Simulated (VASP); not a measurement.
# SiN (Fm-3m) in VASP: notebook

SiN is run at these levels: PBEsol; tasks: single point, relaxation of cell and atoms.

Everything below comes from runs of VASP 6.6.1. Logs are shortened: lines on timing, memory, paths and dates and some standing lists are left out, and cuts for length are marked.

## (1) The cell of the first run

The structure is cubic, space group Fm-3m (No. 225). Conventional cell: a = 3.618 Å, b = 3.618 Å, c = 3.618 Å, α = 90.00°, β = 90.00°, γ = 90.00°. Within 2.4 Å of Si (site symmetry m-3m) lie 6 N at 1.81 Å. N (site symmetry m-3m) has 6 Si at 1.81 Å within 2.4 Å.

## (2) Single point, PBEsol, collinear spin, ferromagnetic start

INCAR

```
SYSTEM = SiN
PREC     = Accurate       ! precision mode
ENCUT    = 600            ! plane-wave cutoff, eV
EDIFF    = 1E-6           ! SCF threshold, eV
ISMEAR   = 0              ! smearing method
SIGMA    = 0.1            ! smearing width, eV
LREAL    = .False.        ! projectors in reciprocal space
LASPH    = .True.         ! aspherical terms in the spheres
NELM     = 200            ! most SCF steps
ALGO     = Normal         ! electronic algorithm
ISIF     = 2              ! what is computed and relaxed
LWAVE    = .False.        ! write WAVECAR
LCHARG   = .False.        ! write CHGCAR
ISPIN    = 2              ! spin polarisation
MAGMOM   = 0 1            ! initial moments
LORBIT   = 11             ! projections on sites
GGA      = PS             ! functional
NBANDS   = 16             ! bands
GGA_COMPAT= .False.
```

KPOINTS

```
regular mesh
0
Gamma
  8 8 8
  0 0 0
```

POSCAR

```
SiN
1.0
    0.0000000000      1.8088130244      1.8088130244
    1.8088130244      0.0000000000      1.8088130244
    1.8088130244      1.8088130244      0.0000000000
Si N
1 1
Direct
    0.0000000000      0.0000000000      0.0000000000
    0.5000000000      0.5000000000      0.5000000000
```

Potentials or basis: VASP PAW PBE potentials, release 64 (Si, N).

Launch:

```
$ cat potpaw_PBE.64/Si/POTCAR potpaw_PBE.64/N/POTCAR > POTCAR
$ mpirun -np 1 vasp_std > vasp.out
```

OUTCAR:

```text
SYSTEM = SiN
   PREC = Accurate
   ENCUT = 600
   EDIFF = 1E-6
   ISMEAR = 0
   LREAL = .False.
   LASPH = .True.
   NELM = 200
   ISIF = 2
   ISPIN = 2
   LORBIT = 11
   GGA = PS

 ion  position               nearest neighbor table
   1  0.000  0.000  0.000-   2 1.81   2 1.81   2 1.81   2 1.81   2 1.81   2 1.81
   2  0.500  0.500  0.500-   1 1.81   1 1.81   1 1.81   1 1.81   1 1.81   1 1.81

  LATTYP: Found a face centered cubic cell.
 ALAT       =     3.6176260488

  Lattice vectors:

 A1 = (   0.0000000000,   1.8088130244,   1.8088130244)
 A2 = (   1.8088130244,   0.0000000000,   1.8088130244)
 A3 = (   1.8088130244,   1.8088130244,   0.0000000000)

Analysis of symmetry for initial positions (statically):
=====================================================================
 Subroutine PRICEL returns:
 Original cell was already a primitive cell.

 Routine SETGRP: Setting up the symmetry group for a
 face centered cubic supercell.

 Subroutine GETGRP returns: Found 48 space group operations
 (whereof 48 operations were pure point group operations)
 out of a pool of 48 trial point group operations.

The static configuration has the point symmetry O_h .

Analysis of symmetry for dynamics (positions and initial velocities):
=====================================================================
 Subroutine PRICEL returns:
 Original cell was already a primitive cell.

 Routine SETGRP: Setting up the symmetry group for a
 face centered cubic supercell.

 Subroutine GETGRP returns: Found 48 space group operations
 (whereof 48 operations were pure point group operations)
 out of a pool of 48 trial point group operations.

The dynamic configuration has the point symmetry O_h .

Analysis of structural, dynamic, and magnetic symmetry:
=====================================================================
 Subroutine PRICEL returns:
 Original cell was already a primitive cell.

 Routine SETGRP: Setting up the symmetry group for a
 face centered cubic supercell.

 Subroutine GETGRP returns: Found 48 space group operations
 (whereof 48 operations were pure point group operations)
 out of a pool of 48 trial point group operations.

The overall configuration has the point symmetry O_h .

 Subroutine INISYM returns: Found 48 space group operations
 (whereof 48 operations are pure point group operations),
 and found     1 'primitive' translations

----------------------------------------------------------------------------------------

                                     Primitive cell

  volume of cell :      11.8362

  direct lattice vectors                    reciprocal lattice vectors
     0.000000000  1.808813024  1.808813024    -0.276424370  0.276424370  0.276424370
     1.808813024  0.000000000  1.808813024     0.276424370 -0.276424370  0.276424370
     1.808813024  1.808813024  0.000000000     0.276424370  0.276424370 -0.276424370

  length of vectors
     2.558047911  2.558047911  2.558047911     0.478781053  0.478781053  0.478781053

  position of ions in fractional coordinates (direct lattice)
     0.000000000  0.000000000  0.000000000
     0.500000000  0.500000000  0.500000000

  ion indices of the primitive-cell ions
   primitive index   ion index
                 1           1
                 2           2

----------------------------------------------------------------------------------------

 KPOINTS: regular mesh

Automatic generation of k-mesh.
 Grid dimensions read from file:
 generate k-points for:    8    8    8

 Generating k-lattice:

  Cartesian coordinates                     Fractional coordinates (reciprocal lattice)
    -0.034553046  0.034553046  0.034553046     0.125000000  0.000000000  0.000000000
     0.034553046 -0.034553046  0.034553046     0.000000000  0.125000000  0.000000000
     0.034553046  0.034553046 -0.034553046     0.000000000  0.000000000  0.125000000

  Length of vectors
     0.059847632  0.059847632  0.059847632

  Shift w.r.t. Gamma in fractional coordinates (k-lattice)
     0.000000000  0.000000000  0.000000000

 Subroutine IBZKPT returns following result:
 ===========================================

 Found     29 irreducible k-points:

 Following reciprocal coordinates:
            Coordinates               Weight
  0.000000  0.000000  0.000000      1.000000
  0.125000  0.000000  0.000000      8.000000
  0.250000  0.000000  0.000000      8.000000
  0.375000  0.000000  0.000000      8.000000
  0.500000  0.000000  0.000000      4.000000
  0.125000  0.125000  0.000000      6.000000
[... 16 lines left out ...]
  0.500000  0.250000  0.125000     48.000000
 -0.375000  0.250000  0.125000     24.000000
 [... further k-points ...]
   k-points           NKPTS =     29   k-points in BZ     NKDIM =     29   number of bands    NBANDS=     16
   number of dos      NEDOS =    301   number of ions     NIONS =      2
   total plane-waves  NPLWV =   8000
   dimension x,y,z NGX =    20 NGY =   20 NGZ =   20
   dimension x,y,z NGXF=    40 NGYF=   40 NGZF=   40
   ions per type =               1   1
   NGX,Y,Z   is equivalent  to a cutoff of  13.00, 13.00, 13.00 a.u.
   NGXF,Y,Z  is equivalent  to a cutoff of  26.00, 26.00, 26.00 a.u.
 SYSTEM =  SiN
   PREC   = accura    normal or accurate (medium, high low for compatibility)
   ISTART =      0    job   : 0-new  1-cont  2-samecut
   ICHARG =      2    charge: 1-file 2-atom 10-const
   ISPIN  =      2    spin polarized calculation?
   LNONCOLLINEAR =      F non collinear calculations
   LSORBIT =      F    spin-orbit coupling
   LASPH  =      T    aspherical Exc in radial PAW
   ENCUT  =  600.0 eV  44.10 Ry    6.64 a.u.   5.11  5.11  5.11*2*pi/ulx,y,z
   NELM   =    200;   NELMIN=  2; NELMDL= -5     # of ELM steps
   EDIFF  = 0.1E-05   stopping-criterion for ELM
   LREAL  =      F    real-space projection
   EDIFFG = 0.1E-04   stopping-criterion for IOM
   NSW    =      0    number of steps for IOM
   IBRION =     -1    ionic relax: 0-MD 1-quasi-New 2-CG
   NFREE  =      0    steps in history (QN), initial steepest desc. (CG)
   ISIF   =      2    stress and relaxation
   ISYM   =      2    0-nonsym 1-usesym 2-fastsym
   POTIM  = 0.5000    time-step for ionic-motion
   TEBEG  =    0.0;   TEEND  =   0.0 temperature during run
   PSTRESS=    0.0 pullay stress
   NELECT =       9.0000    total number of electrons
   NUPDOWN=      -1.0000    fix difference up-down
   EMIN   =  10.00;   EMAX   =-10.00  energy-range for DOS
   EFERMI =   0.00;   METHOD = LEGACY
   ISMEAR =     0;   SIGMA  =   0.10  broadening in eV -4-tet -1-fermi 0-gaus
   EFERMI_NEDOS =   21; number of points for ismear=-14 and -15
   IALGO  =     38    algorithm
   IMIX   =      4    mixing-type and parameters
     AMIX     =   0.40;   BMIX     =  1.00
     AMIX_MAG =   1.60;   BMIX_MAG =  1.00
  volume/ion in A,a.u.               =       5.92        39.94
  Fermi-wavevector in a.u.,A,eV,Ry     =   1.494234  2.823693 30.378214  2.232736
  Thomas-Fermi vector in A             =   2.606533
   LORBIT       =     11    0 simple, 1 ext, 2 COOP (PROOUT), +10 PAW based schemes
   GGA     = PS    functional components
   LHFCALC =     F    Hartree Fock is set to
   AEXX    =    0.0000 exact exchange contribution
   IVDW    =     0    specifies the selected vdW correction
   LEPSILON=     F    determine dielectric tensor
   LRPA    =     F    only Hartree local field effects (RPA)
 spin polarized calculation
 Gauss-broadening in eV      SIGMA  =   0.10
  energy-cutoff  :      600.00
  volume of cell :       11.84
 maximum number of plane-waves:       411
   NGX = 11   NGY = 11   NGZ = 11

 number of electron       8.9999999 magnetization      -0.0015896

 number of electron       8.9999999 magnetization       0.0005025

 Free energy of the ion-electron system (eV)
  ---------------------------------------------------
  ext. energy  EPLUGINS =         0.00000000
  ---------------------------------------------------
  free energy    TOTEN  =       -10.82480015 eV

  energy without entropy =      -10.82305398  energy(sigma->0) =      -10.82392706

 E-fermi :  22.4775     XC(G=0): -14.5781

 val. band max:       22.0387791969   @ k =  -0.3750   0.3750   0.1250
 cond. band min:      22.5523340380   @ k =   0.5000   0.3750   0.1250
 fundamental gap:      0.5135548412
 Fermi energy:        22.4774539853

 spin component 1

 k-point     1 :       0.0000    0.0000    0.0000
  band No.  band energies     occupation
      1      -6.9065      1.00000
      2      14.6959      1.00000
      3      14.6959      1.00000
      4      14.6959      1.00000
      5      24.5673      0.00000
      6      27.5117      0.00000
[... 8 lines left out ...]
     15      55.6326      0.00000
     16      66.5479      0.00000

 k-point     2 :       0.1250    0.0000    0.0000
  band No.  band energies     occupation
      1      -6.4644      1.00000
      2      12.8088      1.00000
      3      14.4058      1.00000
      4      14.4058      1.00000
      5      24.9088      0.00000
      6      26.9325      0.00000
[... 8 lines left out ...]
     15      56.0751      0.00000
     16      64.3581      0.00000

 k-point     3 :       0.2500    0.0000    0.0000
  band No.  band energies     occupation
      1      -5.1729      1.00000
      2       8.9515      1.00000
      3      13.7999      1.00000
      4      13.7999      1.00000
      5      23.6938      0.00000
      6      27.4964      0.00000
[... 8 lines left out ...]
     15      55.8116      0.00000
     16      58.1699      0.00000
[... 362 lines left out ...]
 k-point    23 :       0.5000    0.2500    0.1250
  band No.  band energies     occupation
      1      -2.2038      1.00000
      2       5.8922      1.00000
      3       9.5887      1.00000
      4      12.0364      1.00000
      5      23.5246      0.00000
      6      25.0881      0.00000
[... 8 lines left out ...]
     15      52.0385      0.00000
     16      57.7469      0.00000

 k-point    24 :      -0.3750    0.2500    0.1250
  band No.  band energies     occupation
      1      -0.8606      1.00000
      2       4.0155      1.00000
      3       9.4067      1.00000
      4      11.6034      1.00000
      5      23.3305      0.00000
      6      24.8133      0.00000
[... 8 lines left out ...]
     15      52.9758      0.00000
     16      55.1623      0.00000

 [... further k-points ...]

 spin component 2

 k-point     1 :       0.0000    0.0000    0.0000
  band No.  band energies     occupation
      1      -6.9061      1.00000
      2      14.6960      1.00000
      3      14.6960      1.00000
      4      14.6960      1.00000
      5      24.5676      0.00000
      6      27.5124      0.00000
[... 8 lines left out ...]
     15      55.6329      0.00000
     16      66.5482      0.00000

 k-point     2 :       0.1250    0.0000    0.0000
  band No.  band energies     occupation
      1      -6.4641      1.00000
      2      12.8089      1.00000
      3      14.4059      1.00000
      4      14.4059      1.00000
      5      24.9092      0.00000
      6      26.9329      0.00000
[... 8 lines left out ...]
     15      56.0755      0.00000
     16      64.3603      0.00000

 k-point     3 :       0.2500    0.0000    0.0000
  band No.  band energies     occupation
      1      -5.1725      1.00000
      2       8.9517      1.00000
      3      13.8000      1.00000
      4      13.8000      1.00000
      5      23.6941      0.00000
      6      27.4971      0.00000
[... 8 lines left out ...]
     15      55.8120      0.00000
     16      58.1703      0.00000
[... 362 lines left out ...]
 k-point    23 :       0.5000    0.2500    0.1250
  band No.  band energies     occupation
      1      -2.2035      1.00000
      2       5.8925      1.00000
      3       9.5889      1.00000
      4      12.0366      1.00000
      5      23.5251      0.00000
      6      25.0885      0.00000
[... 8 lines left out ...]
     15      52.0389      0.00000
     16      57.7474      0.00000

 k-point    24 :      -0.3750    0.2500    0.1250
  band No.  band energies     occupation
      1      -0.8603      1.00000
      2       4.0159      1.00000
      3       9.4069      1.00000
      4      11.6036      1.00000
      5      23.3310      0.00000
      6      24.8136      0.00000
[... 8 lines left out ...]
     15      52.9764      0.00000
     16      55.1628      0.00000

 [... further k-points ...]
[... 5 lines left out ...]
  --------------------------------------------------------------------------------------
  -------------------------------------------------------------------------------------
  Total       14.3769323     14.3769323     14.3769323      0.0000000      0.0000000      0.0000000
  in kB     1946.1028349   1946.1028349   1946.1028349      0.0000000      0.0000000      0.0000000
  external PRESSURE =    1946.1028349 kB  Pullay stress =       0.0000000 kB

 VOLUME and BASIS-vectors are now :
 -----------------------------------------------------------------------------
  energy-cutoff  :      600.00
  volume of cell :       11.84
      direct lattice vectors                 reciprocal lattice vectors
     0.000000000  1.808813024  1.808813024    -0.276424370  0.276424370  0.276424370
     1.808813024  0.000000000  1.808813024     0.276424370 -0.276424370  0.276424370
     1.808813024  1.808813024  0.000000000     0.276424370  0.276424370 -0.276424370

 POSITION                                       TOTAL-FORCE (eV/Angst)
 -----------------------------------------------------------------------------------
      0.00000      0.00000      0.00000        -0.000000      0.000000     -0.000000
      1.80881      1.80881      1.80881         0.000000     -0.000000      0.000000
 -----------------------------------------------------------------------------------
    total drift:                                0.000000      0.000000      0.000000

  FREE ENERGIE OF THE ION-ELECTRON SYSTEM (eV)
  ---------------------------------------------------
  free  energy   TOTEN  =       -10.8248001471 eV

  energy  without entropy=      -10.8230539763  energy(sigma->0) =      -10.82392706

 total charge

# of ion       s       p       d       tot
------------------------------------------
    1        0.860   0.964   0.000   1.824
    2        1.249   2.809   0.000   4.058
--------------------------------------------------
tot          2.109   3.774   0.000   5.882

 magnetization (x)

# of ion       s       p       d       tot
------------------------------------------
    1        0.000   0.000   0.000   0.000
    2       -0.000  -0.000   0.000  -0.000
--------------------------------------------------
tot          0.000   0.000   0.000   0.000
```

Wall time 14 s (1 thread of AMD EPYC 7R43 (Zen 3), shared host); peak memory 0.09 GiB.

Results:

* Free energy: -10.8248 eV
* Pressure: 194.6 GPa
* Net moment: 0.00 μB per cell
* Valence electrons inside the program's atomic spheres: Si 1.82; N 4.06

Caveat: the k points lie up to 0.38 Å⁻¹ apart; the PAW data sets were made with another functional, which shifts forces and pressure a little.

## (3) Relaxation of cell and atoms, PBEsol

This run uses another cell than the first one, of 9.40 Å³/atom.

INCAR

```
PREC = Accurate ; ENCUT = 600
EDIFF = 1E-7 ; ISMEAR = 0
SIGMA = 0.1 ; LREAL = F
LASPH = T ; NELM = 120
ALGO = Normal ; ISIF = 3
LWAVE = F ; LCHARG = F
GGA = PS ; IBRION = 2
NSW = 100 ; EDIFFG = -0.005
GGA_COMPAT = F ; NELMIN = 4
```

KPOINTS

```
Automatic mesh
0
Gamma
  18 18 18
```

POSCAR

```
SiN
1.0
    0.0000000000      2.1103748783      2.1103748783
    2.1103748783      0.0000000000      2.1103748783
    2.1103748783      2.1103748783      0.0000000000
Si N
1 1
Direct
    0.0000000000      0.0000000000      0.0000000000
    0.5000000000      0.5000000000      0.5000000000
```

Potentials or basis: VASP PAW PBE potentials, release 64 (Si, N).

Launch:

```
$ cat potpaw_PBE.64/Si/POTCAR potpaw_PBE.64/N/POTCAR > POTCAR
$ mpirun -np 1 vasp_std > vasp.out
```

Wall time 20 s (1 thread of Intel Xeon 8481C, shared host); peak memory 0.16 GiB.

It converged, with:

- Free energy: -13.8614 eV
- Pressure after relaxing: 0.0 GPa
- Band gap on the k mesh: zero (an odd number of electrons rules out a gap without spin polarisation)

Final structure:
```xyz
2
Lattice="0.0000 2.1104 2.1104 2.1104 0.0000 2.1104 2.1104 2.1104 0.0000" Properties=species:S:1:pos:R:3 pbc="T T T"
Si    0.0000    0.0000    0.0000
N     2.1104    2.1104    2.1104
```

Levels at points of the mesh, in eV from the Fermi level:
```
           k point  band 3  band 4  band 5  band 6  band 7  band 8
(0.00, 0.00, 0.00)   -4.23   -4.23   -2.09    7.21    7.21    7.21
(0.50, 0.00, 0.00)   -4.86   -4.86    0.23    3.11    3.11    4.52
(0.50, 0.50, 0.00)   -7.04   -7.04   -4.52    1.29    7.63    8.79
```

Caveat: the relaxation stopped at its first step, so nothing moved; the PAW data sets were made with another functional, which shifts forces and pressure a little; an odd number of electrons without spin polarisation forces a metal; a magnetic or distorted state may lie lower.

## (4) Single point, PBEsol

This run uses another cell than the first one, of 9.40 Å³/atom.

INCAR

```
  ALGO = Normal
  EDIFF = 1E-6
  ENCUT = 600
  GGA = PS
  GGA_COMPAT = F
  ISIF = 2
  ISMEAR = 0
  LASPH = T
  LCHARG = T
  LELF = T
  LREAL = F
  LVHAR = T
  LWAVE = F
  NBANDS = 12
  NELM = 120
  PREC = Accurate
  SIGMA = 0.1
```

KPOINTS

```
k-points
0
Gamma
  18 18 18
```

POSCAR

```
SiN
1.0
    0.0000000000      2.1102180533      2.1102180533
    2.1102180533      0.0000000000      2.1102180533
    2.1102180533      2.1102180533      0.0000000000
Si N
1 1
Direct
    0.0000000000      0.0000000000      0.0000000000
    0.5000000000      0.5000000000      0.5000000000
```

Launch:

```
$ cat potpaw_PBE.64/Si/POTCAR potpaw_PBE.64/N/POTCAR > POTCAR
$ mpirun -np 1 vasp_std > vasp.out
```

It took 23 s on 1 thread of Intel Xeon (Emerald Rapids), shared host; peak memory 0.17 GiB.

It converged, with:

| Quantity | Value |
| --- | --- |
| Free energy | -13.8614 eV |
| Pressure | 0.1 GPa |
| Band gap on the k mesh | zero (an odd number of electrons rules out a gap without spin polarisation) |

Levels at points of the mesh, in eV from the Fermi level:
```tsv
k point	band 3	band 4	band 5	band 6	band 7	band 8
(0.00, 0.00, 0.00)	-4.23	-4.23	-2.08	7.21	7.21	7.21
(0.50, 0.00, 0.00)	-4.86	-4.86	0.23	3.11	3.11	4.52
(0.50, 0.50, 0.00)	-7.04	-7.04	-4.52	1.28	7.63	8.79
```

Caveat: the PAW data sets were made with another functional, which shifts forces and pressure a little; an odd number of electrons without spin polarisation forces a metal; a magnetic or distorted state may lie lower.

## (5) The runs side by side

| task | spin | cell | k mesh | gap on the mesh (eV) | pressure (GPa) |
| --- | --- | --- | --- | --- | --- |
| single point | collinear, ferromagnetic start | a = 2.558 Å, angles 60.0°, 2 atoms | 8 × 8 × 8 | none | 194.6 |
| relaxation of cell and atoms | off | relaxed from a = 2.985 Å, angles 60.0°, 2 atoms | 18 × 18 × 18 | none | 0.0 |
| single point | off | a = 2.984 Å, angles 60.0°, 2 atoms | 18 × 18 × 18 | none | 0.1 |

Alike in all rows: level PBEsol; potentials or basis VASP PAW PBE potentials, release 64 (Si, N); cutoff (eV) 600; smearing gaussian 0.1 eV.

Caveats: some runs use coarse meshes; the PAW data sets were made with another functional, which shifts forces and pressure a little; an odd number of electrons without spin polarisation forces a metal (at least some runs); a magnetic or distorted state may lie lower (at least some runs); the relaxation stopped at its first step, so nothing moved (at least some runs).

Absolute energies hang on the potentials; compare differences alone.

The gap in the log of VASP goes by the Fermi energy; the results here count the filled bands.